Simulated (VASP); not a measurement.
Input of a VASP 6.6.1 run:

Contents of INCAR:

```
PREC     = Accurate       # precision mode
ENCUT    = 600            # plane-wave cutoff, eV
EDIFF    = 1E-7           # SCF threshold, eV
ISMEAR   = 0              # smearing method
SIGMA    = 0.15           # smearing width, eV
LREAL    = False          # projectors in reciprocal space
LASPH    = True           # aspherical terms in the spheres
NELM     = 120            # most SCF steps
ALGO     = Normal         # electronic algorithm
ISIF     = 3              # what is computed and relaxed
LWAVE    = False          # write WAVECAR
LCHARG   = False          # write CHGCAR
GGA      = PE             # functional
IBRION   = 2              # ionic algorithm
NSW      = 36             # ionic steps
EDIFFG   = -0.08          # ionic threshold
GGA_COMPAT= False        
NELMIN   = 4
```

Contents of KPOINTS:

```
Automatic mesh
0
Gamma
  3 3 3
```

POSCAR

```
Be3CdO4
1.0
    2.1852761400      1.2616697700      5.6389792600
   -2.1852761400      1.2616697700      5.6389792600
    0.0000000000     -2.5233395300      5.6389792600
Be Cd O
3 1 4
Direct
    0.5000000000      0.5000000000      0.0000000000
    0.0000000000      0.5000000000      0.5000000000
    0.5000000000      0.0000000000      0.5000000000
    0.0000000000      0.0000000000      0.0000000000
    0.0000000000      0.0000000000      0.5000000000
    0.5000000000      0.0000000000      0.0000000000
    0.0000000000      0.5000000000      0.0000000000
    0.5000000000      0.5000000000      0.5000000000
```

Potentials or basis: VASP PAW PBE potentials, release 64 (Be, Cd, O).

Command:

```sh
$ cat potpaw_PBE.64/Be/POTCAR potpaw_PBE.64/Cd/POTCAR potpaw_PBE.64/O/POTCAR > POTCAR
$ mpirun -np 1 vasp_std > vasp.out
```

(1) Estimate the relaxed cell.

(2) Predict the space group after relaxing (to 0.1 Å).

(3) What does it give for the band gap on the k mesh?

(4) What does it give for the relaxed volume?

## Answers

(1) a = 4.122 Å, b = 4.122 Å, c = 4.122 Å, α = 88.70°, β = 88.70°, γ = 88.70°.

(2) R-3m (No. 166).

(3) 1.33 eV (least direct gap 3.69 eV).

(4) 8.75 Å³/atom.

Caveat: the k points lie up to 0.51 Å⁻¹ apart in the final cell; the volume moved by over 15 % at a fixed basis, so the end points are rough.

Time and hardware: the PBE cell relaxation behind this (8 atoms in its input) needed 9.8 min (wall time) on one MPI rank of Intel Xeon 8481C. The host was shared with other jobs.
